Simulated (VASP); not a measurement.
# AcCuSi (P-6m2) in VASP: further runs

The runs below take AcCuSi through single point, with PBEsol.

Everything below comes from runs of VASP 6.6.1. Logs are shortened: lines on timing, memory, paths and dates and some standing lists are left out, and cuts for length are marked.

## Step 1: The cell of the first run

Symmetry: P-6m2, No. 187, hexagonal system. The conventional cell has a = 4.199 Å, b = 4.199 Å, c = 4.395 Å, α = 90.00°, β = 90.00°, γ = 120.00°. Ac (site symmetry -6m2) has 6 Cu at 3.27 Å and 6 Si at 3.27 Å and 8 Ac at 4.20 to 4.39 Å within 4.4 Å. Within 3.3 Å of Cu (site symmetry -6m2) lie 3 Si at 2.42 Å and 6 Ac at 3.27 Å. Si (site symmetry -6m2) has 3 Cu at 2.42 Å and 6 Ac at 3.27 Å within 3.3 Å.

## Step 2: Single point, PBEsol

INCAR reads:

```
SYSTEM = AcCuSi
PREC     = Accurate       ! precision mode
ENCUT    = 520            ! plane-wave cutoff, eV
EDIFF    = 1E-7           ! SCF threshold, eV
ISMEAR   = 0              ! smearing method
SIGMA    = 0.05           ! smearing width, eV
LREAL    = .FALSE.        ! projectors in reciprocal space
LASPH    = .TRUE.         ! aspherical terms in the spheres
NELM     = 100            ! most SCF steps
ALGO     = Normal         ! electronic algorithm
ISIF     = 2              ! what is computed and relaxed
LWAVE    = .FALSE.        ! write WAVECAR
LCHARG   = .TRUE.         ! write CHGCAR
GGA      = PS             ! functional
LELF     = .TRUE.         ! ELF
LVHAR    = .TRUE.       
NBANDS   = 20             ! bands
```

KPOINTS reads:

```
Automatic mesh
0
G
  8 8 8
  0 0 0
```

POSCAR reads:

```
AcCuSi
1.0
    4.1994368231      0.0000000000      0.0000000000
   -2.0997184116      3.6368189704      0.0000000000
    0.0000000000      0.0000000000      4.3949794239
Ac Cu Si
1 1 1
Direct
    0.0000000000      0.0000000000      0.0000000000
    0.6666666667      0.3333333333      0.5000000000
    0.3333333333      0.6666666667      0.5000000000
```

Potentials or basis: VASP PAW PBE potentials, release 64 (Ac, Cu, Si).

The run is started by

```bash
$ cat potpaw_PBE.64/Ac/POTCAR potpaw_PBE.64/Cu/POTCAR potpaw_PBE.64/Si/POTCAR > POTCAR
$ mpirun -np 1 vasp_std > vasp.out
```

OUTCAR:

```text
SYSTEM = AcCuSi
   PREC = Accurate
   ENCUT = 520
   EDIFF = 1E-7
   ISMEAR = 0
   LREAL = .FALSE.
   LASPH = .TRUE.
   NELM = 100
   ISIF = 2
   GGA = PS

 ion  position               nearest neighbor table
   1  0.000  0.000  0.000-   3 3.27   3 3.27   3 3.27   3 3.27   3 3.27   3 3.27
   2  0.667  0.333  0.500-   3 2.42   3 2.42   3 2.42
   3  0.333  0.667  0.500-   2 2.42   2 2.42   2 2.42   1 3.27   1 3.27   1 3.27   1 3.27   1 3.27
                             1 3.27

  LATTYP: Found a hexagonal cell.
 ALAT       =     4.1994368231
 C/A-ratio  =     1.0465640059

  Lattice vectors:

 A1 = (   4.1994368231,   0.0000000000,   0.0000000000)
 A2 = (  -2.0997184116,   3.6368189704,   0.0000000000)
 A3 = (   0.0000000000,   0.0000000000,   4.3949794239)

Analysis of symmetry for initial positions (statically):
=====================================================================
 Subroutine PRICEL returns:
 Original cell was already a primitive cell.

 Routine SETGRP: Setting up the symmetry group for a
 hexagonal supercell.

 Subroutine GETGRP returns: Found 12 space group operations
 (whereof 12 operations were pure point group operations)
 out of a pool of 24 trial point group operations.

The static configuration has the point symmetry D_3h.

Analysis of symmetry for dynamics (positions and initial velocities):
=====================================================================
 Subroutine PRICEL returns:
 Original cell was already a primitive cell.

 Routine SETGRP: Setting up the symmetry group for a
 hexagonal supercell.

 Subroutine GETGRP returns: Found 12 space group operations
 (whereof 12 operations were pure point group operations)
 out of a pool of 24 trial point group operations.

The dynamic configuration has the point symmetry D_3h.

 Subroutine INISYM returns: Found 12 space group operations
 (whereof 12 operations are pure point group operations),
 and found     1 'primitive' translations

----------------------------------------------------------------------------------------

                                     Primitive cell

  volume of cell :      67.1227

  direct lattice vectors                    reciprocal lattice vectors
     4.199436823  0.000000000  0.000000000     0.238127169  0.137482785  0.000000000
    -2.099718412  3.636818970  0.000000000     0.000000000  0.274965570  0.000000000
     0.000000000  0.000000000  4.394979424     0.000000000  0.000000000  0.227532351

  length of vectors
     4.199436823  4.199436823  4.394979424     0.274965570  0.274965570  0.227532351

  position of ions in fractional coordinates (direct lattice)
     0.000000000  0.000000000  0.000000000
     0.666666667  0.333333333  0.500000000
     0.333333333  0.666666667  0.500000000

  ion indices of the primitive-cell ions
   primitive index   ion index
                 1           1
                 2           2
                 3           3

----------------------------------------------------------------------------------------

 KPOINTS: Automatic mesh

Automatic generation of k-mesh.
 Grid dimensions read from file:
 generate k-points for:    8    8    8

 Generating k-lattice:

  Cartesian coordinates                     Fractional coordinates (reciprocal lattice)
     0.029765896  0.017185348  0.000000000     0.125000000 -0.000000000  0.000000000
     0.000000000  0.034370696  0.000000000     0.000000000  0.125000000  0.000000000
     0.000000000  0.000000000  0.028441544     0.000000000  0.000000000  0.125000000

  Length of vectors
     0.034370696  0.034370696  0.028441544

  Shift w.r.t. Gamma in fractional coordinates (k-lattice)
     0.000000000  0.000000000  0.000000000

 Subroutine IBZKPT returns following result:
 ===========================================

 Found     50 irreducible k-points:

 Following reciprocal coordinates:
            Coordinates               Weight
  0.000000  0.000000  0.000000      1.000000
  0.125000 -0.000000  0.000000      6.000000
  0.250000 -0.000000  0.000000      6.000000
  0.375000 -0.000000  0.000000      6.000000
  0.500000 -0.000000  0.000000      3.000000
  0.125000  0.125000  0.000000      6.000000
[... 16 lines left out ...]
  0.250000 -0.000000  0.250000     12.000000
  0.375000 -0.000000  0.250000     12.000000
 [... further k-points ...]
   k-points           NKPTS =     50   k-points in BZ     NKDIM =     50   number of bands    NBANDS=     20
   number of dos      NEDOS =    301   number of ions     NIONS =      3
   total plane-waves  NPLWV =  36864
   dimension x,y,z NGX =    32 NGY =   32 NGZ =   36
   dimension x,y,z NGXF=    64 NGYF=   64 NGZF=   72
   ions per type =               1   1   1
   NGX,Y,Z   is equivalent  to a cutoff of  12.67, 12.67, 13.62 a.u.
   NGXF,Y,Z  is equivalent  to a cutoff of  25.34, 25.34, 27.23 a.u.
 SYSTEM =  AcCuSi
   PREC   = accura    normal or accurate (medium, high low for compatibility)
   ISTART =      0    job   : 0-new  1-cont  2-samecut
   ICHARG =      2    charge: 1-file 2-atom 10-const
   ISPIN  =      1    spin polarized calculation?
   LNONCOLLINEAR =      F non collinear calculations
   LSORBIT =      F    spin-orbit coupling
   LASPH  =      T    aspherical Exc in radial PAW
   ENCUT  =  520.0 eV  38.22 Ry    6.18 a.u.   7.81  7.81  8.17*2*pi/ulx,y,z
   NELM   =    100;   NELMIN=  2; NELMDL= -5     # of ELM steps
   EDIFF  = 0.1E-06   stopping-criterion for ELM
   LREAL  =      F    real-space projection
   EDIFFG = 0.1E-05   stopping-criterion for IOM
   NSW    =      0    number of steps for IOM
   IBRION =     -1    ionic relax: 0-MD 1-quasi-New 2-CG
   NFREE  =      0    steps in history (QN), initial steepest desc. (CG)
   ISIF   =      2    stress and relaxation
   ISYM   =      2    0-nonsym 1-usesym 2-fastsym
   POTIM  = 0.5000    time-step for ionic-motion
   TEBEG  =    0.0;   TEEND  =   0.0 temperature during run
   PSTRESS=    0.0 pullay stress
   NELECT =      26.0000    total number of electrons
   NUPDOWN=      -1.0000    fix difference up-down
   EMIN   =  10.00;   EMAX   =-10.00  energy-range for DOS
   EFERMI =   0.00;   METHOD = LEGACY
   ISMEAR =     0;   SIGMA  =   0.05  broadening in eV -4-tet -1-fermi 0-gaus
   EFERMI_NEDOS =   21; number of points for ismear=-14 and -15
   IALGO  =     38    algorithm
[... 9 lines left out ...]
   AEXX    =    0.0000 exact exchange contribution
   IVDW    =     0    specifies the selected vdW correction
   LEPSILON=     F    determine dielectric tensor
   LRPA    =     F    only Hartree local field effects (RPA)
 non-spin polarized calculation
 Gauss-broadening in eV      SIGMA  =   0.05
  energy-cutoff  :      520.00
  volume of cell :       67.12
 maximum number of plane-waves:      1840
 NGX is ok and might be reduce to    32
   NGX = 15   NGY = 15   NGZ = 17

 number of electron      26.0000007 magnetization

 Free energy of the ion-electron system (eV)
  ---------------------------------------------------
  ext. energy  EPLUGINS =         0.00000000
  ---------------------------------------------------
  free energy    TOTEN  =       -16.16811811 eV

  energy without entropy =      -16.16615828  energy(sigma->0) =      -16.16713819

 E-fermi :   7.1143     XC(G=0): -10.7164

 val. band max:        7.0821699880   @ k =   0.0000   0.0000   0.0000
 cond. band min:       7.1247388602   @ k =   0.1250  -0.0000   0.0000
 fundamental gap:      0.0425688722
 Fermi energy:         7.1142848036

 k-point     1 :       0.0000    0.0000    0.0000
  band No.  band energies     occupation
      1     -27.6010      2.00000
      2      -7.3910      2.00000
      3      -7.1680      2.00000
      4      -7.1680      2.00000
      5      -1.8388      2.00000
      6       3.3604      2.00000
[... 12 lines left out ...]
     19      11.2559      0.00000
     20      12.5102      0.00000

 k-point     2 :       0.1250   -0.0000    0.0000
  band No.  band energies     occupation
      1     -27.5958      2.00000
      2      -7.3713      2.00000
      3      -7.3142      2.00000
      4      -7.1954      2.00000
      5      -1.5917      2.00000
      6       3.2474      2.00000
[... 12 lines left out ...]
     19      11.3211      0.00000
     20      12.3598      0.00000

 k-point     3 :       0.2500   -0.0000    0.0000
  band No.  band energies     occupation
      1     -27.5831      2.00000
      2      -7.6325      2.00000
      3      -7.3233      2.00000
      4      -7.2604      2.00000
      5      -0.9711      2.00000
      6       2.9559      2.00000
[... 12 lines left out ...]
     19      11.4461      0.00000
     20      12.3308      0.00000

 k-point     4 :       0.3750   -0.0000    0.0000
  band No.  band energies     occupation
      1     -27.5704      2.00000
      2      -7.9142      2.00000
      3      -7.3239      2.00000
      4      -7.2742      2.00000
      5      -0.2390      2.00000
      6       2.5806      2.00000
[... 12 lines left out ...]
     19      11.9079      0.00000
     20      12.9102      0.00000

 k-point     5 :       0.5000   -0.0000    0.0000
  band No.  band energies     occupation
      1     -27.5651      2.00000
      2      -8.0227      2.00000
      3      -7.3498      2.00000
      4      -7.2536      2.00000
      5       0.1520      2.00000
      6       2.3525      2.00000
[... 12 lines left out ...]
     19      11.9627      0.00000
     20      12.5817      0.00000

 k-point     6 :       0.1250    0.1250    0.0000
  band No.  band energies     occupation
      1     -27.5868      2.00000
      2      -7.5287      2.00000
      3      -7.3375      2.00000
      4      -7.2581      2.00000
      5      -1.1582      2.00000
      6       3.0681      2.00000
[... 12 lines left out ...]
     19      11.7820      0.00000
     20      12.2950      0.00000

 k-point     7 :       0.2500    0.1250    0.0000
  band No.  band energies     occupation
      1     -27.5741      2.00000
      2      -7.7912      2.00000
      3      -7.3574      2.00000
      4      -7.2887      2.00000
      5      -0.4752      2.00000
      6       2.7948      2.00000
[... 12 lines left out ...]
     19      12.3340      0.00000
     20      12.8182      0.00000
[... 277 lines left out ...]
 k-point    20 :       0.3750    0.2500    0.1250
  band No.  band energies     occupation
      1     -27.5600      2.00000
      2      -7.8548      2.00000
      3      -7.6222      2.00000
      4      -7.3004      2.00000
      5       0.2916      2.00000
      6       2.9755      2.00000
[... 12 lines left out ...]
     19      12.9429      0.00000
     20      13.0827      0.00000

 k-point    21 :       0.0000    0.0000    0.2500
  band No.  band energies     occupation
      1     -27.5954      2.00000
      2      -7.7135      2.00000
      3      -7.1469      2.00000
      4      -7.1469      2.00000
      5      -1.0436      2.00000
      6       3.3015      2.00000
[... 12 lines left out ...]
     19      10.6221      0.00000
     20      12.3989      0.00000

 k-point    22 :       0.1250   -0.0000    0.2500
  band No.  band energies     occupation
      1     -27.5903      2.00000
      2      -7.6819      2.00000
      3      -7.2775      2.00000
      4      -7.1740      2.00000
      5      -0.8995      2.00000
      6       3.2343      2.00000
[... 12 lines left out ...]
     19      11.1779      0.00000
     20      12.3607      0.00000

 k-point    23 :       0.2500   -0.0000    0.2500
  band No.  band energies     occupation
      1     -27.5778      2.00000
      2      -7.6354      2.00000
      3      -7.5364      2.00000
      4      -7.2383      2.00000
      5      -0.5651      2.00000
      6       3.0785      2.00000
[... 12 lines left out ...]
     19      12.1067      0.00000
     20      12.2095      0.00000

 k-point    24 :       0.3750   -0.0000    0.2500
  band No.  band energies     occupation
      1     -27.5654      2.00000
      2      -7.8515      2.00000
      3      -7.5022      2.00000
      4      -7.3010      2.00000
      5      -0.2227      2.00000
      6       2.8017      2.00000
[... 12 lines left out ...]
     19      12.7822      0.00000
     20      12.8226      0.00000

 [... further k-points ...]
[... 5 lines left out ...]
  --------------------------------------------------------------------------------------
  -------------------------------------------------------------------------------------
  Total        0.0585882      0.0585882     -0.0080671     -0.0000000     -0.0000000      0.0000000
  in kB        1.3984624      1.3984624     -0.1925568     -0.0000000     -0.0000000      0.0000000
  external PRESSURE =       0.8681227 kB  Pullay stress =       0.0000000 kB

 VOLUME and BASIS-vectors are now :
 -----------------------------------------------------------------------------
  energy-cutoff  :      520.00
  volume of cell :       67.12
      direct lattice vectors                 reciprocal lattice vectors
     4.199436823  0.000000000  0.000000000     0.238127169  0.137482785  0.000000000
    -2.099718412  3.636818970  0.000000000     0.000000000  0.274965570  0.000000000
     0.000000000  0.000000000  4.394979424     0.000000000  0.000000000  0.227532351

 POSITION                                       TOTAL-FORCE (eV/Angst)
 -----------------------------------------------------------------------------------
      0.00000      0.00000      0.00000        -0.000000     -0.000000      0.000000
      2.09972      1.21227      2.19749        -0.000000      0.000000      0.000000
     -0.00000      2.42455      2.19749         0.000000     -0.000000      0.000000
 -----------------------------------------------------------------------------------
    total drift:                                0.000001     -0.000000      0.000000

  FREE ENERGIE OF THE ION-ELECTRON SYSTEM (eV)
  ---------------------------------------------------
  free  energy   TOTEN  =       -16.1681181065 eV

  energy  without entropy=      -16.1661582761  energy(sigma->0) =      -16.16713819
```

It took 76 s on 1 thread of Intel Xeon Platinum 8259CL at 2.50GHz (Skylake/Cascade Lake), shared host; peak memory 0.25 GiB.

What came out:

```
Free energy            : -16.1681 eV
Pressure               : 0.1 GPa
Band gap on the k mesh : zero (bands 13 and 14 overlap by 1.17 eV)
```

Levels at points of the mesh, in eV from the Fermi level:
| k point | band 9 | band 10 | band 11 | band 12 | band 13 | band 14 | band 15 | band 16 | band 17 | band 18 |
| --- | --- | --- | --- | --- | --- | --- | --- | --- | --- | --- |
| (0.00, 0.00, 0.00) | -3.21 | -3.21 | -0.20 | -0.15 | -0.15 | -0.03 | 1.51 | 3.75 | 3.75 | 4.14 |
| (0.50, 0.00, 0.00) | -3.29 | -3.28 | -3.13 | -0.91 | -0.39 | -0.21 | 2.48 | 3.57 | 3.76 | 4.74 |
| (0.00, 0.00, 0.50) | -3.26 | -3.26 | -3.02 | 0.96 | 0.96 | 1.86 | 1.86 | 2.04 | 2.04 | 2.44 |
| (0.50, 0.00, 0.50) | -3.14 | -3.11 | -2.82 | -1.72 | -1.55 | 0.58 | 2.91 | 4.76 | 5.06 | 5.34 |

Caveat: the PAW data sets were made with another functional, which shifts forces and pressure a little; spin-orbit coupling is left out, which moves the levels of the heavy elements.

## Step 3: Single point, PBEsol

This run uses another cell than the first one, of 27.93 Å³/atom.

INCAR reads:

```
  PREC = Accurate
  ENCUT = 520
  EDIFF = 1E-6
  ISMEAR = 0
  SIGMA = 0.05
  LREAL = F
  LASPH = T
  NELM = 100
  ALGO = Normal
  ISIF = 2
  LWAVE = F
  LCHARG = F
  GGA = PS
  NBANDS = 20
```

KPOINTS reads:

```
regular mesh
0
Gamma
  6 6 4
```

POSCAR reads:

```
AcCuSi
1.0
    4.4787948561      0.0000000000      0.0000000000
   -2.2393974280      3.8787501237      0.0000000000
    0.0000000000      0.0000000000      4.8234694768
Ac Cu Si
1 1 1
Direct
    0.0000000000      0.0000000000      0.0000000000
    0.6666666667      0.3333333333      0.5000000000
    0.3333333333      0.6666666667      0.5000000000
```

Potentials or basis: VASP PAW PBE potentials, release 64 (Ac, Cu, Si).

The run is started by

```bash
$ cat potpaw_PBE.64/Ac/POTCAR potpaw_PBE.64/Cu/POTCAR potpaw_PBE.64/Si/POTCAR > POTCAR
$ mpirun -np 1 vasp_std > vasp.out
```

It took 43 s on 1 thread of Intel Xeon Platinum 8259CL at 2.50GHz (Skylake/Cascade Lake), shared host; peak memory 0.24 GiB.

The run converged. Its results:

- Free energy: -15.4359 eV
- Pressure: -11.2 GPa
- Band gap on the k mesh: zero (bands 13 and 14 overlap by 0.94 eV)

Stress tensor (GPa, compression positive):
```
-11.08   0.00   0.00
  0.00 -11.08   0.00
  0.00   0.00 -11.37
```

Levels at points of the mesh, in eV from the Fermi level:
```csv
k point,band 10,band 11,band 12,band 13,band 14,band 15,band 16,band 17
"(0.00, 0.00, 0.00)",-2.67,-0.35,-0.17,0.02,0.02,1.00,3.33,3.33
"(0.50, 0.00, 0.00)",-2.73,-2.67,-0.80,-0.40,-0.04,2.24,2.94,2.96
"(0.00, 0.00, 0.50)",-2.70,-2.57,0.89,0.89,1.78,1.78,1.86,1.86
"(0.50, 0.00, 0.50)",-2.62,-2.54,-1.29,-1.28,0.09,2.39,3.73,4.23
```

Caveat: the cell stands under tension; the PAW data sets were made with another functional, which shifts forces and pressure a little; spin-orbit coupling is left out, which moves the levels of the heavy elements.

## Step 4: Single point, PBEsol

This run uses another cell than the first one, of 22.29 Å³/atom.

INCAR reads:

```
ALGO = Normal
EDIFF = 1E-6
ENCUT = 520
GGA = PS
ISIF = 2
ISMEAR = 0
LASPH = True
LCHARG = False
LREAL = False
LWAVE = False
NBANDS = 20
NELM = 100
PREC = Accurate
SIGMA = 0.05
```

KPOINTS reads:

```
k-points
0
Gamma
  8 8 8
```

POSCAR reads:

```
AcCuSi
1.0
    4.1938524591      0.0000000000      0.0000000000
   -2.0969262296      3.6319827693      0.0000000000
    0.0000000000      0.0000000000      4.3891350295
Ac Cu Si
1 1 1
Direct
    0.0000000000      0.0000000000      0.0000000000
    0.6666666667      0.3333333333      0.5000000000
    0.3333333333      0.6666666667      0.5000000000
```

The run is started by

```bash
$ cat potpaw_PBE.64/Ac/POTCAR potpaw_PBE.64/Cu/POTCAR potpaw_PBE.64/Si/POTCAR > POTCAR
$ mpirun -np 1 vasp_std > vasp.out
```

Wall time 67 s (1 thread of Intel Xeon Platinum 8259CL at 2.50GHz (Skylake/Cascade Lake), shared host); peak memory 0.25 GiB.

Results (log left out):

| Item | Value |
| --- | --- |
| Free energy | -16.1676 eV |
| Pressure | 0.4 GPa |
| Band gap on the k mesh | zero (bands 13 and 14 overlap by 1.17 eV) |

Stress tensor (GPa, compression positive):
```
0.46 0.00 0.00
0.00 0.46 0.00
0.00 0.00 0.28
```

Levels at points of the mesh, in eV from the Fermi level:
```csv
k point,band 10,band 11,band 12,band 13,band 14,band 15,band 16,band 17
"(0.00, 0.00, 0.00)",-3.22,-0.20,-0.16,-0.16,-0.03,1.52,3.75,3.75
"(0.50, 0.00, 0.00)",-3.29,-3.14,-0.91,-0.39,-0.21,2.49,3.58,3.77
"(0.00, 0.00, 0.50)",-3.27,-3.03,0.96,0.96,1.86,1.86,2.05,2.05
"(0.50, 0.00, 0.50)",-3.12,-2.82,-1.73,-1.56,0.59,2.92,4.77,5.09
```

Caveat: the PAW data sets were made with another functional, which shifts forces and pressure a little; spin-orbit coupling is left out, which moves the levels of the heavy elements.

## Step 5: Summary

```tsv
cell	k mesh	gap on the mesh (eV)	pressure (GPa)
a = 4.199, b = 4.199, c = 4.395 Å, angles 90.0, 90.0, 120.0°, 3 atoms	8 × 8 × 8	none	0.1
a = 4.479, b = 4.479, c = 4.823 Å, angles 90.0, 90.0, 120.0°, 3 atoms	6 × 6 × 4	none	-11.2
a = 4.194, b = 4.194, c = 4.389 Å, angles 90.0, 90.0, 120.0°, 3 atoms	8 × 8 × 8	none	0.4
```

Alike in all rows: task single point; level PBEsol; potentials or basis VASP PAW PBE potentials, release 64 (Ac, Cu, Si); no spin polarisation; cutoff (eV) 520; smearing gaussian 0.05 eV.

Caveats: the PAW data sets were made with another functional, which shifts forces and pressure a little; spin-orbit coupling is left out, which moves the levels of the heavy elements; the cell stands under tension (at least some runs).

Absolute energies hang on the potentials; compare differences alone.

The gap in the log of VASP goes by the Fermi energy; the results here count the filled bands.